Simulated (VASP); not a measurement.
# SiC (P6_3mc) in VASP: a series of runs

Aim: see how the results for SiC move with the level of theory and the settings. Levels: PBE, r2SCAN. Tasks: electric field gradients.

Everything below comes from runs of VASP 6.6.1. Logs are shortened: lines on timing, memory, paths and dates and some standing lists are left out, and cuts for length are marked.

### Step 1. The cell of the first run

It takes space group P6_3mc (No. 186, hexagonal). The conventional cell has a = 3.079 Å, b = 3.079 Å, c = 20.146 Å, α = 90.00°, β = 90.00°, γ = 120.00°. Within 2.5 Å of Si (site symmetry 3m) lie 4 C at 1.88 to 1.89 Å. Within 2.5 Å of Si (site symmetry 3m) lie 4 C at 1.88 to 1.89 Å. Within 2.5 Å of Si (site symmetry 3m) lie 4 C at 1.88 to 1.89 Å. Si (site symmetry 3m) has 4 C at 1.88 to 1.89 Å within 2.5 Å. C (site symmetry 3m) has 4 Si at 1.88 to 1.89 Å within 2.5 Å. Within 2.5 Å of C (site symmetry 3m) lie 4 Si at 1.88 to 1.89 Å. Within 2.5 Å of C (site symmetry 3m) lie 4 Si at 1.88 to 1.89 Å. C (site symmetry 3m) has 4 Si at 1.88 to 1.89 Å within 2.5 Å.

### Step 2. Electric field gradients, PBE

Contents of INCAR:

```
PREC     = Accurate       # precision mode
ENCUT    = 520            # plane-wave cutoff, eV
EDIFF    = 1E-8           # SCF threshold, eV
ISMEAR   = -1             # smearing method
SIGMA    = 0.02           # smearing width, eV
LREAL    = Auto         
LASPH    = T              # aspherical terms in the spheres
NELM     = 60             # most SCF steps
ALGO     = Normal         # electronic algorithm
ISIF     = 2              # what is computed and relaxed
LWAVE    = F              # write WAVECAR
LCHARG   = F              # write CHGCAR
GGA      = PE             # functional
LEFG     = T            
NBANDS   = 46             # bands
```

Contents of KPOINTS:

```
Automatic mesh
0
Gamma
  10 10 2
```

Contents of POSCAR:

```
SiC
1.0
    3.0790000000      0.0000000000      0.0000000000
   -1.5395000000      2.6664922183      0.0000000000
    0.0000000000      0.0000000000     20.1460000000
Si C
8 8
Direct
    0.3333333333      0.6666666667      0.2500000000
    0.6666666667      0.3333333333      0.7500000000
    0.3333333333      0.6666666667      0.6250000000
    0.6666666667      0.3333333333      0.1250000000
    0.0000000000      0.0000000000      0.0000000000
    0.0000000000      0.0000000000      0.5000000000
    0.3333333333      0.6666666667      0.8750000000
    0.6666666667      0.3333333333      0.3750000000
    0.3333333333      0.6666666667      0.9690000000
    0.6666666667      0.3333333333      0.4690000000
    0.0000000000      0.0000000000      0.0940000000
    0.0000000000      0.0000000000      0.5940000000
    0.3333333333      0.6666666667      0.3440000000
    0.6666666667      0.3333333333      0.8440000000
    0.3333333333      0.6666666667      0.7190000000
    0.6666666667      0.3333333333      0.2190000000
```

Potentials or basis: VASP PAW PBE potentials, release 64 (Si, C).

On the command line:

```console
$ cat potpaw_PBE.64/Si/POTCAR potpaw_PBE.64/C/POTCAR > POTCAR
$ mpirun -np 1 vasp_std > vasp.out
```

OUTCAR:

```text
PREC = Accurate
   ENCUT = 520
   EDIFF = 1E-8
   ISMEAR = -1
   LREAL = Auto
   LASPH = T
   NELM = 60
   ISIF = 2
   GGA = PE

 ion  position               nearest neighbor table
   1  0.333  0.667  0.250-  16 1.88  16 1.88  16 1.88  13 1.89   8 3.08   4 3.08   4 3.08   8 3.08
                             8 3.08   4 3.08
   2  0.667  0.333  0.750-  15 1.88  15 1.88  15 1.88  14 1.89   3 3.08   7 3.08   7 3.08   3 3.08
                             7 3.08   3 3.08
   3  0.333  0.667  0.625-  12 1.88  12 1.88  12 1.88  15 1.89   6 3.08   2 3.08   2 3.08   6 3.08
                             6 3.08   2 3.08
   4  0.667  0.333  0.125-  11 1.88  11 1.88  11 1.88  16 1.89   5 3.08   1 3.08   1 3.08   5 3.08
                             5 3.08   1 3.08
   5  0.000  0.000  0.000-   9 1.88   9 1.88   9 1.88  11 1.89   7 3.08   4 3.08   7 3.08   4 3.08
                             7 3.08   4 3.08
   6  0.000  0.000  0.500-  10 1.88  10 1.88  10 1.88  12 1.89   8 3.08   3 3.08   8 3.08   3 3.08
                             3 3.08   8 3.08
   7  0.333  0.667  0.875-  14 1.88  14 1.88  14 1.88   9 1.89   2 3.08   5 3.08   2 3.08   5 3.08
                             5 3.08   2 3.08
   8  0.667  0.333  0.375-  13 1.88  13 1.88  13 1.88  10 1.89   6 3.08   1 3.08   1 3.08   6 3.08
                             6 3.08   1 3.08
   9  0.333  0.667  0.969-   5 1.88   5 1.88   5 1.88   7 1.89
  10  0.667  0.333  0.469-   6 1.88   6 1.88   6 1.88   8 1.89
  11  0.000  0.000  0.094-   4 1.88   4 1.88   4 1.88   5 1.89
  12  0.000  0.000  0.594-   3 1.88   3 1.88   3 1.88   6 1.89
  13  0.333  0.667  0.344-   8 1.88   8 1.88   8 1.88   1 1.89
  14  0.667  0.333  0.844-   7 1.88   7 1.88   7 1.88   2 1.89
  15  0.333  0.667  0.719-   2 1.88   2 1.88   2 1.88   3 1.89
  16  0.667  0.333  0.219-   1 1.88   1 1.88   1 1.88   4 1.89

  LATTYP: Found a hexagonal cell.
 ALAT       =     3.0790000000
 C/A-ratio  =     6.5430334524

  Lattice vectors:

 A1 = (   3.0790000000,   0.0000000000,   0.0000000000)
 A2 = (  -1.5395000000,   2.6664922183,   0.0000000000)
 A3 = (   0.0000000000,   0.0000000000,  20.1460000000)

Analysis of symmetry for initial positions (statically):
=====================================================================
 Subroutine PRICEL returns:
 Original cell was already a primitive cell.

 Routine SETGRP: Setting up the symmetry group for a
 hexagonal supercell.

 Subroutine GETGRP returns: Found 12 space group operations
 (whereof  6 operations were pure point group operations)
 out of a pool of 24 trial point group operations.

The static configuration has the point symmetry C_3v.
 The point group associated with its full space group is C_6v.

Analysis of symmetry for dynamics (positions and initial velocities):
=====================================================================
 Subroutine PRICEL returns:
 Original cell was already a primitive cell.

 Routine SETGRP: Setting up the symmetry group for a
 hexagonal supercell.

 Subroutine GETGRP returns: Found 12 space group operations
 (whereof  6 operations were pure point group operations)
 out of a pool of 24 trial point group operations.

The dynamic configuration has the point symmetry C_3v.
 The point group associated with its full space group is C_6v.

 Subroutine INISYM returns: Found 12 space group operations
 (whereof  6 operations are pure point group operations),
 and found     1 'primitive' translations

----------------------------------------------------------------------------------------

                                     Primitive cell

  volume of cell :     165.4013

  direct lattice vectors                    reciprocal lattice vectors
     3.079000000  0.000000000  0.000000000     0.324780773  0.187512267  0.000000000
    -1.539500000  2.666492218  0.000000000     0.000000000  0.375024533  0.000000000
     0.000000000  0.000000000 20.146000000     0.000000000  0.000000000  0.049637645

  length of vectors
     3.079000000  3.079000000 20.146000000     0.375024533  0.375024533  0.049637645

  position of ions in fractional coordinates (direct lattice)
     0.333333333  0.666666667  0.250000000
     0.666666667  0.333333333  0.750000000
     0.333333333  0.666666667  0.625000000
[... 115 lines left out ...]
   NELECT =      64.0000    total number of electrons
   NUPDOWN=      -1.0000    fix difference up-down
   EMIN   =  10.00;   EMAX   =-10.00  energy-range for DOS
   EFERMI =   0.00;   METHOD = LEGACY
   ISMEAR =    -1;   SIGMA  =   0.02  broadening in eV -4-tet -1-fermi 0-gaus
   EFERMI_NEDOS =   21; number of points for ismear=-14 and -15
   IALGO  =     38    algorithm
   IMIX   =      4    mixing-type and parameters
     AMIX     =   0.40;   BMIX     =  1.00
     AMIX_MAG =   1.60;   BMIX_MAG =  1.00
  volume/ion in A,a.u.               =      10.34        69.76
  Fermi-wavevector in a.u.,A,eV,Ry     =   1.192949  2.254347 19.362823  1.423127
  Thomas-Fermi vector in A             =   2.328975
   LORBIT       =      0    0 simple, 1 ext, 2 COOP (PROOUT), +10 PAW based schemes
   GGA     = PE    functional components
   LHFCALC =     F    Hartree Fock is set to
   AEXX    =    0.0000 exact exchange contribution
   IVDW    =     0    specifies the selected vdW correction
   LEPSILON=     F    determine dielectric tensor
   LRPA    =     F    only Hartree local field effects (RPA)
 non-spin polarized calculation
  energy-cutoff  :      520.00
  volume of cell :      165.40
 maximum number of plane-waves:      4492
 NGX is ok and might be reduce to    24

 number of electron      63.9999999 magnetization

 Free energy of the ion-electron system (eV)
  ---------------------------------------------------
  ext. energy  EPLUGINS =         0.00000000
  ---------------------------------------------------
  free energy    TOTEN  =      -120.47394753 eV

  energy without entropy =     -120.47394753  energy(sigma->0) =     -120.47394753

 E-fermi :   8.5441     XC(G=0): -11.3584

 val. band max:        8.1428069479   @ k =   0.0000   0.0000   0.0000
 cond. band min:       9.9203443586   @ k =   0.5000   0.0000   0.0000
 fundamental gap:      1.7775374107
 Fermi energy:         8.5440965032

 k-point     1 :       0.0000    0.0000    0.0000
  band No.  band energies     occupation
      1      -7.3002      2.00000
      2      -7.0190      2.00000
      3      -6.9711      2.00000
      4      -6.1179      2.00000
      5      -6.0907      2.00000
      6      -4.7663      2.00000
[... 1117 lines left out ...]
     43      14.7092      0.00000
     44      14.7092      0.00000

 [... further k-points ...]

 [bands above 44 left out]

------------------------ aborting loop because EDIFF is reached ----------------------------------------

  FORCE on cell =-STRESS in cart. coord.  units (eV):
  Direction    XX          YY          ZZ          XY          YZ          ZX
  --------------------------------------------------------------------------------------
  -------------------------------------------------------------------------------------
  Total        3.7237590      3.7237590      2.9513998      0.0000000      0.0000000      0.0000000
  in kB       36.0705951     36.0705951     28.5890539      0.0000000      0.0000000      0.0000000
  external PRESSURE =      33.5767480 kB  Pullay stress =       0.0000000 kB

 VOLUME and BASIS-vectors are now :
 -----------------------------------------------------------------------------
  energy-cutoff  :      520.00
  volume of cell :      165.40
      direct lattice vectors                 reciprocal lattice vectors
     3.079000000  0.000000000  0.000000000     0.324780773  0.187512267  0.000000000
    -1.539500000  2.666492218  0.000000000     0.000000000  0.375024533  0.000000000
     0.000000000  0.000000000 20.146000000     0.000000000  0.000000000  0.049637645

 POSITION                                       TOTAL-FORCE (eV/Angst)
 -----------------------------------------------------------------------------------
     -0.00000      1.77766      5.03650         0.000000      0.000000      0.081566
      1.53950      0.88883     15.10950        -0.000000     -0.000000      0.081566
     -0.00000      1.77766     12.59125         0.000000      0.000000      0.067493
      1.53950      0.88883      2.51825         0.000000     -0.000000      0.067493
      0.00000      0.00000      0.00000        -0.000000     -0.000000      0.081065
      0.00000      0.00000     10.07300         0.000000     -0.000000      0.081065
[... 8 lines left out ...]
     -0.00000      1.77766     14.48497        -0.000000      0.000000     -0.148483
      1.53950      0.88883      4.41197         0.000000     -0.000000     -0.148483
 -----------------------------------------------------------------------------------
    total drift:                                0.000000      0.000000      0.013009

  FREE ENERGIE OF THE ION-ELECTRON SYSTEM (eV)
  ---------------------------------------------------
  free  energy   TOTEN  =      -120.4739475310 eV

  energy  without entropy=     -120.4739475310  energy(sigma->0) =     -120.47394753

 Electric field gradients (V/A^2)
---------------------------------------------------------------------
 ion       V_xx      V_yy      V_zz      V_xy      V_xz      V_yz
---------------------------------------------------------------------
   1      -0.014    -0.015     0.029    -0.000     0.000    -0.000
   2      -0.014    -0.015     0.029    -0.000    -0.000     0.000
   3      -1.527    -1.527     3.054    -0.000    -0.000     0.000
   4      -1.527    -1.527     3.054    -0.000     0.000    -0.000
   5      -1.329    -1.329     2.658    -0.000     0.000    -0.000
   6      -1.329    -1.329     2.658    -0.000    -0.000     0.000
[... 8 lines left out ...]
  15      -0.343    -0.344     0.687    -0.000     0.000    -0.000
  16      -0.343    -0.344     0.687    -0.000    -0.000     0.000
---------------------------------------------------------------------

 Electric field gradients after diagonalization (V/A^2)
 (convention: |V_zz| > |V_xx| > |V_yy|)
----------------------------------------------------------------------
 ion       V_xx      V_yy      V_zz     asymmetry (V_yy - V_xx)/ V_zz
----------------------------------------------------------------------
   1      -0.015    -0.014     0.029       0.009
   2      -0.015    -0.014     0.029       0.009
   3      -1.527    -1.527     3.054       0.000
   4      -1.527    -1.527     3.054       0.000
   5      -1.329    -1.329     2.658       0.000
   6      -1.329    -1.329     2.658       0.000
[... 8 lines left out ...]
  15      -0.344    -0.343     0.687       0.001
  16      -0.344    -0.343     0.687       0.001
----------------------------------------------------------------------

           NMR quadrupolar parameters

 Cq : quadrupolar parameter    Cq=e*Q*V_zz/h
 eta: asymmetry parameters     (V_yy - V_xx)/ V_zz
 Q  : nuclear electric quadrupole moment in mb (millibarn)
----------------------------------------------------------------------
 ion       Cq(MHz)       eta       Q (mb)
----------------------------------------------------------------------
   1       0.000       0.009       1.000
   2       0.000       0.009       1.000
   3       0.007       0.000       1.000
   4       0.007       0.000       1.000
   5       0.006       0.000       1.000
   6       0.006       0.000       1.000
[... 8 lines left out ...]
  15       0.002       0.001       1.000
  16       0.002       0.001       1.000
----------------------------------------------------------------------
```

Run time: 5.2 min. Hardware: 1 thread of Intel Xeon 6975P-C, shared host; peak memory 0.34 GiB.

What came out:

```
Free energy                             : -120.4739 eV
Pressure                                : 3.4 GPa
Largest force                           : 0.148 eV/Å
Band gap on the k mesh                  : 1.78 eV (least direct gap 2.87 eV)
Largest electric field gradient by atom : Si +0.0, +3.1, +2.7, +3.5 (each value once); C +0.4, +2.0, +0.7 (each value once) V/Å²
```

Forces in eV/Å, atoms in the order of the input:
```
Si   0.000  0.000  0.082
Si   0.000  0.000  0.082
Si   0.000  0.000  0.067
Si   0.000  0.000  0.067
Si   0.000  0.000  0.081
Si   0.000  0.000  0.081
Si   0.000  0.000  0.071
Si   0.000  0.000  0.071
C    0.000  0.000 -0.094
C    0.000  0.000 -0.094
C    0.000  0.000 -0.067
C    0.000  0.000 -0.067
C    0.000  0.000  0.009
C    0.000  0.000  0.009
C    0.000  0.000 -0.148
C    0.000  0.000 -0.148
```

Stress tensor (GPa, compression positive):
```
3.61 0.00 0.00
0.00 3.61 0.00
0.00 0.00 2.86
```

Electric field gradients, principal values (V/Å²):
```csv
atom,least,middle,greatest (by size)
1 Si,-0.014,-0.015,0.029
2 Si,-0.014,-0.015,0.029
3 Si,-1.527,-1.527,3.054
4 Si,-1.527,-1.527,3.054
5 Si,-1.329,-1.329,2.658
6 Si,-1.329,-1.329,2.658
7 Si,-1.738,-1.738,3.476
8 Si,-1.738,-1.738,3.476
9 C,-0.215,-0.216,0.431
10 C,-0.215,-0.216,0.431
11 C,-0.175,-0.176,0.351
12 C,-0.175,-0.176,0.351
13 C,-0.991,-0.991,1.982
14 C,-0.991,-0.991,1.982
15 C,-0.343,-0.344,0.687
16 C,-0.343,-0.344,0.687
```

Caveat: the cell stands under pressure; without QUAD_EFG the Cq values of the log hold for a quadrupole moment of 1 mb, not for the nuclei. A k mesh can miss the band edges.

[end of part 1 of 2]
